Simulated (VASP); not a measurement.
A run of VASP 6.6.1 is set up as follows.

Contents of INCAR:

```
PREC = Accurate
ENCUT = 520
EDIFF = 1E-6
ISMEAR = 0
SIGMA = 0.1
LREAL = F
LASPH = T
NELM = 80
ALGO = Normal
ISIF = 2
LWAVE = F
LCHARG = F
GGA = PE
NBANDS = 25
```

KPOINTS

```
Automatic mesh
0
Gamma
  6 6 6
```

Contents of POSCAR:

```
CsSi2N3
1.0
    5.4394041619      0.0000000000      0.0000000000
   -2.7197020809      4.7106621856      0.0000000000
    0.0000000000      0.0000000000      2.7423747503
Cs Si N
1 2 3
Direct
    0.0000000000      0.0000000000      0.0000000000
    0.6666666667      0.3333333333      0.0000000000
    0.3333333333      0.6666666667      0.0000000000
    0.5000000000      0.0000000000      0.5000000000
    0.5000000000      0.5000000000      0.5000000000
    0.0000000000      0.5000000000      0.5000000000
```

Potentials or basis: VASP PAW PBE potentials, release 64 (Cs_sv, Si, N).

Launch:

```console
$ cat potpaw_PBE.64/Cs_sv/POTCAR potpaw_PBE.64/Si/POTCAR potpaw_PBE.64/N/POTCAR > POTCAR
$ mpirun -np 1 vasp_std > vasp.out
```

Question: What does it give for the band gap on the k mesh?

Answer: Zero (bands 16 and 17 overlap by 0.24 eV).

Question: Estimate the pressure.

Answer: 1.0 GPa.

Stress tensor (GPa, compression positive):
```
0.72 0.00 0.00
0.00 0.72 0.00
0.00 0.00 1.60
```

Caveat: the k points lie up to 0.38 Å⁻¹ apart; semilocal functionals underestimate gaps, and a narrow one can read as zero; spin-orbit coupling is left out, which moves the levels of the heavy elements.

The PBE single point behind this (6 atoms in its input) needed 62 s of wall time on one MPI rank of Intel Xeon 8259CL. The host was shared with other jobs.
